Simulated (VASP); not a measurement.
Wanted: the native input for a VASP 6.6.1 run.

| Item | Value |
| --- | --- |
| Task | relaxation of cell and atoms |
| Functional | PBE |
| Potentials or basis | VASP PAW PBE potentials, release 64 (Ca_sv, O) |
| Cutoff | 600 eV |
| k mesh | 6 × 6 × 6 |
| Occupations | gaussian, width 0.1 eV |
| Spin | no spin polarisation |
| Dipole correction | no |
| Further INCAR settings | ALGO = Normal; EDIFF = 1e-07; IBRION = 2; EDIFFG = -0.025; NSW = 80; ISIF = 3 |

The structure of CaO lies in POSCAR:

```
CaO
1.0
   -0.0298635839      2.4217900487      2.4455350668
    2.4037167181      2.4091289704     -0.0172025056
   -2.4599221041      4.8916658325     -2.4637572179
Ca O
2 2
Direct
    0.0190514560      0.0014559188      0.0048837953
    0.4742330546      0.4936826562      0.5066245208
    0.7457039452      0.7984130502      0.7572073658
    0.2610115441      0.2064483749      0.2312843181
```

One way to write it, as run:

INCAR

```
PREC     = Accurate       # precision mode
ENCUT    = 600            # plane-wave cutoff, eV
EDIFF    = 1E-7           # SCF threshold, eV
ISMEAR   = 0              # smearing method
SIGMA    = 0.1            # smearing width, eV
LREAL    = F              # projectors in reciprocal space
LASPH    = T              # aspherical terms in the spheres
NELM     = 100            # most SCF steps
ALGO     = Normal         # electronic algorithm
ISIF     = 3              # what is computed and relaxed
LWAVE    = F              # write WAVECAR
LCHARG   = F              # write CHGCAR
GGA      = PE             # functional
IBRION   = 2              # ionic algorithm
NSW      = 80             # ionic steps
EDIFFG   = -0.025         # ionic threshold
```

KPOINTS

```
regular mesh
0
Gamma
  6 6 6
```

Potentials or basis: VASP PAW PBE potentials, release 64 (Ca_sv, O).

Command:

```console
$ cat potpaw_PBE.64/Ca_sv/POTCAR potpaw_PBE.64/O/POTCAR > POTCAR
$ mpirun -np 1 vasp_std > vasp.out
```

Results of the run:

The relaxed volume is 14.16 Å³/atom, the relaxed cell is a = 3.423 Å, b = 3.420 Å, c = 5.928 Å, α = 73.16°, β = 73.19°, γ = 59.99° and the space group after relaxing (to 0.1 Å) is Fm-3m (No. 225). The energy gained by relaxing is 66.0 meV/atom and the ionic steps are 11. The pressure after relaxing is -0.1 GPa. The largest force after relaxing is 0.024 eV/Å. The band gap on the k mesh is 3.64 eV (least direct gap 4.02 eV).

Wall time 8.6 min on 1 thread of Intel(R) Xeon(R) 6975P-C (Granite Rapids) (shared host), peak memory 0.3 GiB.
